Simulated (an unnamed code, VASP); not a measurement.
## Two plane-wave programs on Rh3O4

The input POSCAR:

```
Rh3O4
1.0
    0.0000000000      4.2181686900      4.2181686900
    4.2181686900      0.0000000000      4.2181686900
    4.2181686900      4.2181686900      0.0000000000
Rh O
6 8
Direct
    0.1250000000      0.1250000000      0.1250000000
    0.8750000000      0.8750000000      0.8750000000
    0.5000000000      0.5000000000      0.5000000000
    0.0000000000      0.5000000000      0.5000000000
    0.5000000000      0.5000000000      0.0000000000
    0.5000000000      0.0000000000      0.5000000000
    0.2610000000      0.2610000000      0.2610000000
    0.2830000000      0.7390000000      0.7390000000
    0.2610000000      0.2610000000      0.7170000000
    0.7390000000      0.2830000000      0.7390000000
    0.7170000000      0.2610000000      0.2610000000
    0.7390000000      0.7390000000      0.7390000000
    0.2610000000      0.7170000000      0.2610000000
    0.7390000000      0.7390000000      0.2830000000
```

File INCAR.step1:

```
  PREC = Accurate
  ENCUT = 520
  ISMEAR = -1
  SIGMA = 0.0597
  LREAL = F
  LASPH = T
  NELM = 100
  NBANDS = 82
  GGA = PE
  ALGO = Normal
  EDIFF = 1E-4
  LWAVE = T
  LCHARG = F
```

The input INCAR.step2:

```
  PREC = Accurate
  ENCUT = 520
  EDIFF = 1E-7
  ISMEAR = -1
  SIGMA = 0.0597
  LREAL = F
  LASPH = T
  NELM = 100
  ALGO = Normal
  ISIF = 2
  LWAVE = F
  LCHARG = F
  METAGGA = R2SCAN
  LMIXTAU = T
  NBANDS = 82
  ISTART = 1
```

The input KPOINTS:

```
Automatic mesh
0
Gamma
  7 7 7
```

Input for the unnamed code:

```yaml
crystal:
  lattice:
    - [0.0, 4.21816869, 4.21816869]
    - [4.21816869, 0.0, 4.21816869]
    - [4.21816869, 4.21816869, 0.0]
  atoms:
    - { symbol: Rh, position: [0.125, 0.125, 0.125] }
    - { symbol: Rh, position: [0.875, 0.875, 0.875] }
    - { symbol: Rh, position: [0.5, 0.5, 0.5] }
    - { symbol: Rh, position: [0.0, 0.5, 0.5] }
    - { symbol: Rh, position: [0.5, 0.5, 0.0] }
    - { symbol: Rh, position: [0.5, 0.0, 0.5] }
    - { symbol: O, position: [0.261, 0.261, 0.261] }
    - { symbol: O, position: [0.283, 0.739, 0.739] }
    - { symbol: O, position: [0.261, 0.261, 0.717] }
    - { symbol: O, position: [0.739, 0.283, 0.739] }
    - { symbol: O, position: [0.717, 0.261, 0.261] }
    - { symbol: O, position: [0.739, 0.739, 0.739] }
    - { symbol: O, position: [0.261, 0.717, 0.261] }
    - { symbol: O, position: [0.739, 0.739, 0.283] }
  symmetry: { tolerance: 0.0003 }
kpoints:
  mp_grid: { grid: [7, 7, 7], shift: [0, 0, 0] }
  band_path:
    path:
      - [0.0, 0.0, 0.0]
      - [0.5, 0.0, 0.5]
      - [0.625, 0.25, 0.625]
      - [0.375, 0.375, 0.75]
      - [0.0, 0.0, 0.0]
      - [0.5, 0.5, 0.5]
      - [0.5, 0.25, 0.75]
      - [0.5, 0.0, 0.5]
    npoints: 8
magnetization:
  spin_polarized: false
scf:
  occupations: { method: fermi_dirac, width: 0.0597 }
  lower_state_search: "off"
  max_iter: 200
hamiltonian:
  pseudopotentials: { kind: paw }
  xc: r2scan
basis:
  ecutwfc: 500
  fft_grid_basis: typed
output:
  forces: true
  stress: true
  eigenvalues: true
  bader: true
  populations: true
  elf: true
  write_potential: true
  volumetric_format: npy
  dos:
    e_range: [-12, 8]
    de: 0.05
    projected: { site_lists: { O: [O], Rh: [Rh] } }
checkpoint:
  read: saved_state
```

Alike in both runs: task single point; functional r2SCAN; k mesh 7 × 7 × 7; occupations fermi-dirac, width 0.0597 eV; no spin polarisation.

|  | VASP | unnamed code |
| --- | --- | --- |
| version | VASP 6.6.1 | unnamed code |
| potentials or method | VASP PAW PBE potentials, release 64 (Rh_pv, O) | PAW plane waves |
| plane-wave cutoff (eV) | 520 | 500 |
| valence electrons in the cell | 138 | 150 |

VASP gave:

- pressure (GPa): 17.1
- rms of the force components (eV/Å): 0.217

Task: Which values does the unnamed code return?

Result: Pressure (GPa): 16.2; rms of the force components (eV/Å): 0.245.

VASP's potentials were made for PBE, not for r2SCAN. Atom by atom the forces differ by 0.027 eV/Å (rms over components). With one functional, cell and mesh, what is left measures potentials, basis and numerics. VASP's potentials hold 138 valence electrons a cell and the unnamed code's 150, so a difference there can come from the potentials and not from the codes.
